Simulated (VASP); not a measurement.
# CoO in VASP: notebook

CoO is run at these levels: LDA; tasks: single point, relaxation of cell and atoms.

Program: VASP 6.6.1. These are calculated values, not measurements. Logs are shortened: lines on timing, memory, paths and dates and some standing lists are left out, and cuts for length are marked.

## (1) The cell of the first run

The typed cell holds 2 atoms: a = 2.881 Å, b = 2.881 Å, c = 2.881 Å, α = 119.99°, β = 119.99°, γ = 90.01°.

## (2) Single point, LDA, collinear spin, ferromagnetic start

Contents of INCAR:

```
SYSTEM = CoO
  PREC = Accurate
  ENCUT = 700
  EDIFF = 1E-6
  ISMEAR = 0
  SIGMA = 0.1
  LREAL = .FALSE.
  LASPH = .TRUE.
  NELM = 200
  ALGO = Normal
  ISIF = 2
  LWAVE = .FALSE.
  LCHARG = .FALSE.
  ISPIN = 2
  MAGMOM = 2.74 0.38
  LORBIT = 11
  LMAXMIX = 4
  NBANDS = 22
  GGA_COMPAT = .FALSE.
```

Contents of KPOINTS:

```
regular mesh
0
G
  20 20 20
  0 0 0
```

Contents of POSCAR:

```
CoO
1.0
   -1.4406097507      1.4406097507      2.0370111145
    1.4406097507     -1.4406097507      2.0370111145
    1.4406097507      1.4406097507     -2.0370111145
Co O
1 1
Direct
    0.0000000000      0.0000000000      0.0000000000
    0.5000000000      0.5000000000      0.0000000000
```

Potentials or basis: VASP PAW LDA potentials, release 64 (Co_sv, O).

Launch:

```
> cat potpaw_LDA.64/Co_sv/POTCAR potpaw_LDA.64/O/POTCAR > POTCAR
> mpirun -np 1 vasp_std > vasp.out
```

OUTCAR:

```text
SYSTEM = CoO
   PREC = Accurate
   ENCUT = 700
   EDIFF = 1E-6
   ISMEAR = 0
   LREAL = .FALSE.
   LASPH = .TRUE.
   NELM = 200
   ISIF = 2
   ISPIN = 2
   LORBIT = 11

 ion  position               nearest neighbor table
   1  0.000  0.000  0.000-   2 2.04   2 2.04   2 2.04   2 2.04   2 2.04   2 2.04
   2  0.500  0.500  0.000-   1 2.04   1 2.04   1 2.04   1 2.04   1 2.04   1 2.04

  LATTYP: Found a body centered tetragonal cell.
 ALAT       =     2.8812195014
 C/A-ratio  =     1.4139923137

  Lattice vectors:

 A1 = (  -1.4406097507,   1.4406097507,   2.0370111145)
 A2 = (   1.4406097507,  -1.4406097507,   2.0370111145)
 A3 = (   1.4406097507,   1.4406097507,  -2.0370111145)

Analysis of symmetry for initial positions (statically):
=====================================================================
 Subroutine PRICEL returns:
 Original cell was already a primitive cell.

 Routine SETGRP: Setting up the symmetry group for a
 body centered tetragonal supercell.

 Subroutine GETGRP returns: Found 16 space group operations
 (whereof 16 operations were pure point group operations)
 out of a pool of 16 trial point group operations.

The static configuration has the point symmetry D_4h.

Analysis of symmetry for dynamics (positions and initial velocities):
=====================================================================
 Subroutine PRICEL returns:
 Original cell was already a primitive cell.

 Routine SETGRP: Setting up the symmetry group for a
 body centered tetragonal supercell.

 Subroutine GETGRP returns: Found 16 space group operations
 (whereof 16 operations were pure point group operations)
 out of a pool of 16 trial point group operations.

The dynamic configuration has the point symmetry D_4h.

Analysis of structural, dynamic, and magnetic symmetry:
=====================================================================
 Subroutine PRICEL returns:
 Original cell was already a primitive cell.

 Routine SETGRP: Setting up the symmetry group for a
 body centered tetragonal supercell.

 Subroutine GETGRP returns: Found 16 space group operations
 (whereof 16 operations were pure point group operations)
 out of a pool of 16 trial point group operations.

The overall configuration has the point symmetry D_4h.

 Subroutine INISYM returns: Found 16 space group operations
 (whereof 16 operations are pure point group operations),
 and found     1 'primitive' translations

----------------------------------------------------------------------------------------

                                     Primitive cell

  volume of cell :      16.9101

  direct lattice vectors                    reciprocal lattice vectors
    -1.440609751  1.440609751  2.037011114     0.000000000  0.347075257  0.245457669
     1.440609751 -1.440609751  2.037011114     0.347075257  0.000000000  0.245457669
     1.440609751  1.440609751 -2.037011114     0.347075257  0.347075257  0.000000000

  length of vectors
     2.880994132  2.880994132  2.880994132     0.425100813  0.425100813  0.490838536

  position of ions in fractional coordinates (direct lattice)
     0.000000000  0.000000000  0.000000000
     0.500000000  0.500000000  0.000000000

  ion indices of the primitive-cell ions
   primitive index   ion index
                 1           1
                 2           2

----------------------------------------------------------------------------------------

 KPOINTS: regular mesh

Automatic generation of k-mesh.
 Grid dimensions read from file:
 generate k-points for:   20   20   20

 Generating k-lattice:

  Cartesian coordinates                     Fractional coordinates (reciprocal lattice)
     0.000000000  0.017353763  0.012272883     0.050000000  0.000000000  0.000000000
     0.017353763  0.000000000  0.012272883     0.000000000  0.050000000  0.000000000
     0.017353763  0.017353763  0.000000000     0.000000000  0.000000000  0.050000000

  Length of vectors
     0.021255041  0.021255041  0.024541927

  Shift w.r.t. Gamma in fractional coordinates (k-lattice)
     0.000000000  0.000000000  0.000000000

 Subroutine IBZKPT returns following result:
 ===========================================

 Found    641 irreducible k-points:

 Following reciprocal coordinates:
            Coordinates               Weight
  0.000000  0.000000  0.000000      1.000000
  0.050000 -0.000000  0.000000      8.000000
  0.100000  0.000000 -0.000000      8.000000
  0.150000  0.000000  0.000000      8.000000
  0.200000  0.000000 -0.000000      8.000000
  0.250000 -0.000000  0.000000      8.000000
[... 16 lines left out ...]
 -0.400000  0.050000  0.000000     16.000000
 -0.350000  0.050000  0.000000     16.000000
 [... further k-points ...]
   k-points           NKPTS =    641   k-points in BZ     NKDIM =    641   number of bands    NBANDS=     22
   number of dos      NEDOS =    301   number of ions     NIONS =      2
   total plane-waves  NPLWV =  21952
   dimension x,y,z NGX =    28 NGY =   28 NGZ =   28
   dimension x,y,z NGXF=    56 NGYF=   56 NGZF=   56
   ions per type =               1   1
   NGX,Y,Z   is equivalent  to a cutoff of  16.16, 16.16, 16.16 a.u.
   NGXF,Y,Z  is equivalent  to a cutoff of  32.31, 32.31, 32.31 a.u.
 SYSTEM =  CoO
   PREC   = accura    normal or accurate (medium, high low for compatibility)
   ISTART =      0    job   : 0-new  1-cont  2-samecut
   ICHARG =      2    charge: 1-file 2-atom 10-const
   ISPIN  =      2    spin polarized calculation?
   LNONCOLLINEAR =      F non collinear calculations
   LSORBIT =      F    spin-orbit coupling
   LASPH  =      T    aspherical Exc in radial PAW
   ENCUT  =  700.0 eV  51.45 Ry    7.17 a.u.   6.22  6.22  6.22*2*pi/ulx,y,z
   NELM   =    200;   NELMIN=  2; NELMDL= -5     # of ELM steps
   EDIFF  = 0.1E-05   stopping-criterion for ELM
   LREAL  =      F    real-space projection
   EDIFFG = 0.1E-04   stopping-criterion for IOM
   NSW    =      0    number of steps for IOM
   IBRION =     -1    ionic relax: 0-MD 1-quasi-New 2-CG
   NFREE  =      0    steps in history (QN), initial steepest desc. (CG)
   ISIF   =      2    stress and relaxation
   ISYM   =      2    0-nonsym 1-usesym 2-fastsym
   POTIM  = 0.5000    time-step for ionic-motion
   TEBEG  =    0.0;   TEEND  =   0.0 temperature during run
   PSTRESS=    0.0 pullay stress
   NELECT =      23.0000    total number of electrons
   NUPDOWN=      -1.0000    fix difference up-down
   EMIN   =  10.00;   EMAX   =-10.00  energy-range for DOS
   EFERMI =   0.00;   METHOD = LEGACY
   ISMEAR =     0;   SIGMA  =   0.10  broadening in eV -4-tet -1-fermi 0-gaus
   EFERMI_NEDOS =   21; number of points for ismear=-14 and -15
   IALGO  =     38    algorithm
   IMIX   =      4    mixing-type and parameters
     AMIX     =   0.40;   BMIX     =  1.00
     AMIX_MAG =   1.60;   BMIX_MAG =  1.00
  volume/ion in A,a.u.               =       8.46        57.06
  Fermi-wavevector in a.u.,A,eV,Ry     =   1.813853  3.427685 44.764019  3.290063
  Thomas-Fermi vector in A             =   2.871805
   LORBIT       =     11    0 simple, 1 ext, 2 COOP (PROOUT), +10 PAW based schemes
   GGA     = CA    functional components
   LHFCALC =     F    Hartree Fock is set to
   AEXX    =    0.0000 exact exchange contribution
   IVDW    =     0    specifies the selected vdW correction
   LEPSILON=     F    determine dielectric tensor
   LRPA    =     F    only Hartree local field effects (RPA)
 spin polarized calculation
 Gauss-broadening in eV      SIGMA  =   0.10
  energy-cutoff  :      700.00
  volume of cell :       16.91
 maximum number of plane-waves:       728
 NGX is ok and might be reduce to    28

 number of electron      23.0000016 magnetization       2.0015307

 Free energy of the ion-electron system (eV)
  ---------------------------------------------------
  ext. energy  EPLUGINS =         0.00000000
  ---------------------------------------------------
  free energy    TOTEN  =       -14.88744155 eV

  energy without entropy =      -14.86716444  energy(sigma->0) =      -14.87730300

 E-fermi :  10.6607     XC(G=0): -14.0292

 val. band max:       10.6603615852   @ k =  -0.3000   0.3500   0.2500
 cond. band min:      10.6608643797   @ k =   0.3000   0.2500   0.0500
 fundamental gap:      0.0005027946
 Fermi energy:        10.6606557971

 spin component 1

 k-point     1 :       0.0000    0.0000    0.0000
  band No.  band energies     occupation
      1     -84.5137      1.00000
      2     -48.3400      1.00000
      3     -48.3395      1.00000
      4     -48.3395      1.00000
      5     -10.7843      1.00000
      6       6.6780      1.00000
[... 14 lines left out ...]
     21      34.3852      0.00000
     22      37.0874      0.00000
[... 552 lines left out ...]
  band No.  band energies     occupation
      1     -84.5076      1.00000
      2     -48.3952      1.00000
      3     -48.3479      1.00000
      4     -48.3466      1.00000
      5      -9.5941      1.00000
      6       2.2290      1.00000
[... 14 lines left out ...]
     21      39.5753      0.00000
     22      41.7808      0.00000

 [... further k-points ...]

 spin component 2

 k-point     1 :       0.0000    0.0000    0.0000
  band No.  band energies     occupation
      1     -82.5251      1.00000
      2     -46.4129      1.00000
      3     -46.4123      1.00000
      4     -46.4123      1.00000
      5     -10.4889      1.00000
      6       7.0022      1.00000
[... 14 lines left out ...]
     21      35.0192      0.00000
     22      37.7373      0.00000
[... 552 lines left out ...]
  band No.  band energies     occupation
      1     -82.5184      1.00000
      2     -46.4743      1.00000
      3     -46.4216      1.00000
      4     -46.4202      1.00000
      5      -9.2873      1.00000
      6       2.6132      1.00000
[... 14 lines left out ...]
     21      39.8912      0.00000
     22      42.1760      0.00000

 [... further k-points ...]
[... 5 lines left out ...]
  --------------------------------------------------------------------------------------
  -------------------------------------------------------------------------------------
  Total       -0.2846316     -0.2846316     -0.2855017      0.0000000     -0.0000000      0.0000000
  in kB      -26.9679321    -26.9679321    -27.0503717      0.0000000     -0.0000000      0.0000000
  external PRESSURE =     -26.9954120 kB  Pullay stress =       0.0000000 kB

 VOLUME and BASIS-vectors are now :
 -----------------------------------------------------------------------------
  energy-cutoff  :      700.00
  volume of cell :       16.91
      direct lattice vectors                 reciprocal lattice vectors
    -1.440609751  1.440609751  2.037011114     0.000000000  0.347075257  0.245457669
     1.440609751 -1.440609751  2.037011114     0.347075257  0.000000000  0.245457669
     1.440609751  1.440609751 -2.037011114     0.347075257  0.347075257  0.000000000

 POSITION                                       TOTAL-FORCE (eV/Angst)
 -----------------------------------------------------------------------------------
      0.00000      0.00000      0.00000         0.000000      0.000000      0.000000
      0.00000      0.00000      2.03701        -0.000000     -0.000000     -0.000000
 -----------------------------------------------------------------------------------
    total drift:                                0.000000     -0.000000     -0.000000

  FREE ENERGIE OF THE ION-ELECTRON SYSTEM (eV)
  ---------------------------------------------------
  free  energy   TOTEN  =       -14.8874415489 eV

  energy  without entropy=      -14.8671644431  energy(sigma->0) =      -14.87730300

 total charge

# of ion       s       p       d       tot
------------------------------------------
    1        2.157   6.079   6.786  15.022
    2        1.545   3.432   0.000   4.977
--------------------------------------------------
tot          3.702   9.511   6.786  19.999

 magnetization (x)

# of ion       s       p       d       tot
------------------------------------------
    1        0.012   0.008   1.747   1.767
    2        0.029   0.133   0.000   0.162
--------------------------------------------------
tot          0.041   0.141   1.747   1.928
```

Run time: 7.3 min. Hardware: 1 thread of Intel Xeon 6975P-C (Granite Rapids), shared host; peak memory 0.59 GiB.

Results:

```
Free energy                                           : -14.8874 eV
Pressure                                              : -2.7 GPa
Net moment                                            : 2.00 μB per cell
Site moments                                          : Co +1.77; O +0.16 μB
Valence electrons inside the program's atomic spheres : Co 15.02; O 4.98
```

Caveat: a cell with one magnetic atom can't hold antiferromagnetic order, which such compounds often take; semilocal functionals often make such compounds metallic where correlation or magnetic order opens a gap, which also shifts bond lengths.

## (3) Relaxation of cell and atoms, LDA, collinear spin, ferromagnetic start

This run uses another cell than the first one, of 9.58 Å³/atom.

Contents of INCAR:

```
PREC = Accurate ; ENCUT = 600
EDIFF = 1E-6 ; ISMEAR = 0
SIGMA = 0.1 ; LREAL = F
LASPH = T ; NELM = 150
ALGO = Normal ; ISIF = 3
LWAVE = F ; LCHARG = F
ISPIN = 2 ; MAGMOM = 2.74 0.38
LORBIT = 11 ; LMAXMIX = 4
IBRION = 2 ; NSW = 80
EDIFFG = -0.01 ; KPAR = 4
```

Contents of KPOINTS:

```
regular mesh
0
Gamma
  20 20 20
```

Contents of POSCAR:

```
CoO
1.0
   -1.5080001529      1.5080001529      2.1072499549
    1.5080001529     -1.5080001529      2.1072499549
    1.5080001529      1.5080001529     -2.1072499549
Co O
1 1
Direct
    0.0000000000      0.0000000000      0.0000000000
    0.5000000000      0.5000000000      0.0000000000
```

Potentials or basis: VASP PAW LDA potentials, release 64 (Co, O).

Launch:

```
> cat potpaw_LDA.64/Co/POTCAR potpaw_LDA.64/O/POTCAR > POTCAR
> mpirun -np 4 vasp_std > vasp.out
```

Run time: 8.7 min. Hardware: 4 MPI ranks of Oxide Virtual Turin-like, shared host; peak memory 0.38 GiB.

Results (log left out):

```
Free energy                                           : -14.8520 eV
Relaxed volume                                        : 8.36 Å³/atom
Relaxed cell                                          : a = 2.870 Å, b = 2.870 Å, c = 2.870 Å, α = 120.01°, β = 120.01°, γ = 89.98°
Space group after relaxing (to 0.1 Å)                 : Fm-3m (No. 225)
Energy gained by relaxing                             : 87.9 meV/atom
Ionic steps                                           : 6
Pressure after relaxing                               : -0.1 GPa
Net moment                                            : 1.92 μB per cell
Site moments                                          : Co +1.73; O +0.15 μB
Valence electrons inside the program's atomic spheres : Co 8.16; O 4.98
```

Step by step:
```
step  energy change (eV)  largest force (eV/Å)  pressure (GPa)  volume (Å³)
   1              0.0000                0.0000          -20.07        19.17
   2             -0.1587                0.0000            7.92        16.03
   3             -0.1748                0.0000            0.66        16.67
   4             -0.1749                0.0000           -0.06        16.73
   5             -0.1754                0.0000           -0.14        16.73
   6             -0.1758                0.0000           -0.05        16.72
```

Final structure:
```
Co O
1.0
    -1.43486    1.43486    2.03006
     1.43486   -1.43486    2.03006
     1.43486    1.43486   -2.03006
Co O
1 1
Cartesian
  0.0000 0.0000 0.0000
  0.0000 0.0000 2.0301
```

Levels at points of the mesh, in eV from the Fermi level:
Spin up:
```
           k point  band 5  band 6  band 7  band 8  band 9  band 10  band 11  band 12  band 13
(0.00, 0.00, 0.00)   -2.82   -2.82   -2.82   -2.67   -2.67     1.90    17.11    19.29    19.29
(0.50, 0.00, 0.00)   -1.75   -1.75   -1.23    0.92    0.92     5.31    10.61    14.31    14.32
(0.50, 0.50, 0.00)   -4.09   -2.17   -1.38   -1.38   -1.34     6.93    10.53    12.48    17.30
(0.50, 0.50, 0.50)   -4.09   -2.17   -1.38   -1.38   -1.34     6.93    10.52    12.48    17.30
```
Spin down:
| k point | band 3 | band 4 | band 5 | band 6 | band 7 | band 8 | band 9 | band 10 |
| --- | --- | --- | --- | --- | --- | --- | --- | --- |
| (0.00, 0.00, 0.00) | -3.69 | -3.68 | -1.51 | -1.51 | -1.51 | -0.85 | -0.85 | 2.24 |
| (0.50, 0.00, 0.00) | -6.17 | -6.17 | -0.27 | -0.27 | 0.09 | 2.43 | 2.43 | 5.55 |
| (0.50, 0.50, 0.00) | -5.08 | -5.07 | -2.99 | -0.27 | 0.11 | 0.12 | 0.55 | 7.44 |
| (0.50, 0.50, 0.50) | -5.07 | -5.07 | -2.99 | -0.27 | 0.12 | 0.12 | 0.55 | 7.44 |

Caveat: a cell with one magnetic atom can't hold antiferromagnetic order, which such compounds often take; semilocal functionals often make such compounds metallic where correlation or magnetic order opens a gap, which also shifts bond lengths.
